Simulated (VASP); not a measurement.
Here is a VASP 6.6.1 calculation.

File INCAR:

```
SYSTEM = Rb3NbO4
PREC = Accurate ; ENCUT = 600
EDIFF = 1E-6 ; ISMEAR = -1
SIGMA = 0.05 ; LREAL = .False.
LASPH = .True. ; NELM = 120
ALGO = Normal ; ISIF = 2
LWAVE = .False. ; LCHARG = .False.
GGA = PS ; NBANDS = 42
GGA_COMPAT = .False.
```

Contents of KPOINTS:

```
regular mesh
0
Gamma
  4 4 4
  0 0 0
```

The input POSCAR:

```
Rb3NbO4
1.0
    6.9769692892     -0.0100358141     -0.0249926375
   -0.0100535886      6.9780724588     -0.0086973907
   -0.0251786553     -0.0087432379      6.9799725980
Rb Nb O
3 1 4
Direct
   -0.0020654804      0.0017921883      0.5016305620
   -0.0023099389      0.5011935240      0.0018371485
    0.4975864074      0.0018730698      0.0019103222
   -0.0024400332      0.0011289015      0.0015979116
    0.1515840052      0.1548814121      0.1555668285
    0.1501942277      0.8479257941      0.8486735751
    0.8439824940      0.1540902041      0.8479969675
    0.8445675683      0.8478806527      0.1542329610
```

Potentials or basis: VASP PAW PBE potentials, release 64 (Rb_sv, Nb_sv, O).

Run with:

```console
$ cat potpaw_PBE.64/Rb_sv/POTCAR potpaw_PBE.64/Nb_sv/POTCAR potpaw_PBE.64/O/POTCAR > POTCAR
$ mpirun -np 1 vasp_std > vasp.out
```

Q: What does it give for the pressure?

A: 0.0 GPa.

Q: Predict the band gap on the k mesh.

A: 3.39 eV.

Forces in eV/Å, atoms in the order of the input:
```
Rb   0.000  0.000  0.000
Rb   0.001  0.000  0.000
Rb   0.000  0.000  0.000
Nb   0.000  0.000  0.000
O    0.014  0.014  0.014
O    0.015 -0.015 -0.014
O   -0.015  0.015 -0.014
O   -0.014 -0.014  0.015
```

Caveat: the PAW data sets were made with another functional, which shifts forces and pressure a little. A k mesh can miss the band edges.

Run time: the PBEsol single point behind this (8 atoms in its input) took 21 min of wall time on one MPI rank of Intel Xeon 8259CL. The host was shared, so the time is rough.
